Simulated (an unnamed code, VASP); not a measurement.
# MgO in VASP and in the unnamed code

Contents of INCAR:

```
PREC = Accurate
ENCUT = 520
EDIFF = 1E-6
ISMEAR = 0
SIGMA = 0.02
LREAL = False
LASPH = True
NELM = 120
ALGO = Normal
ISIF = 2
LWAVE = False
LCHARG = False
LDIPOL = True
IDIPOL = 3
DIPOL = 0.5 0.5 0.500
GGA = CA
NBANDS = 11
GGA_COMPAT = False
NELMDL = -8
```

KPOINTS

```
regular mesh
0
Gamma
  9 9 1
```

Contents of POSCAR:

```
MgO
1.0
    3.0830000000      0.0000000000      0.0000000000
   -1.5415000000      2.6699563199      0.0000000000
    0.0000000000      0.0000000000     28.0000000000
Mg O
1 1
Direct
    0.3333333333      0.6666666667      0.5000000000
    0.6666666667      0.3333333333      0.5000000000
```

Input for the unnamed code:

```yaml
crystal:
  lattice:
    - [3.083, 0.0, 0.0]
    - [-1.5415, 2.6699563199, 0.0]
    - [0.0, 0.0, 28.0]
  atoms:
    - { symbol: Mg, position: [0.3333333333, 0.6666666667, 0.5] }
    - { symbol: O, position: [0.6666666667, 0.3333333333, 0.5] }
  periodic: [true, true, false]
basis:
  ecutwfc: 420
kpoints:
  mp_grid: { grid: [9, 9, 1] }
hamiltonian:
  xc: lda
scf:
  occupations: { method: gaussian, width: 0.02 }
output:
  forces: true
  stress: true
  eigenvalues: true
```

Alike in both runs: task single point; functional LDA; k mesh 9 × 9 × 1; occupations gaussian, width 0.02 eV; no spin polarisation.

|  | VASP | unnamed code |
| --- | --- | --- |
| version | VASP 6.6.1 | unnamed code |
| potentials or method | VASP PAW LDA potentials, release 64 (Mg, O), cutoff 520 eV | scalar-relativistic, plane waves, PAW |
| valence electrons in the cell | 8 | 16 |

VASP gave:

| Quantity | Value |
| --- | --- |
| gap on the k mesh at the Fermi level (eV) | 3.88 |
| least direct gap on the mesh (eV) | 4.04 |

**Question.** Which values does the unnamed code return?

**Answer.** gap on the k mesh at the Fermi level (eV): 3.89; least direct gap on the mesh (eV): 4.04.

LDA's correlation is that of Perdew and Zunger in VASP and of Perdew and Wang (1992) in the unnamed code. VASP's potentials hold 8 valence electrons a cell and the unnamed code's 16, so a difference there can come from the potentials and not from the codes.

Cost of the runs:

- unnamed code: 0.6 s of wall time on 4 threads of an Intel Xeon 6975P-C (Granite Rapids), started by `dft run input.yaml --threads 4 --pin off --max-ram 12288MiB --backend cpu --events-out ev --progress --plain --runs-dir out`.

Each run was timed once on a shared host, so it is rough. A run may also have computed things that aren't shown. The unnamed code was a development build.
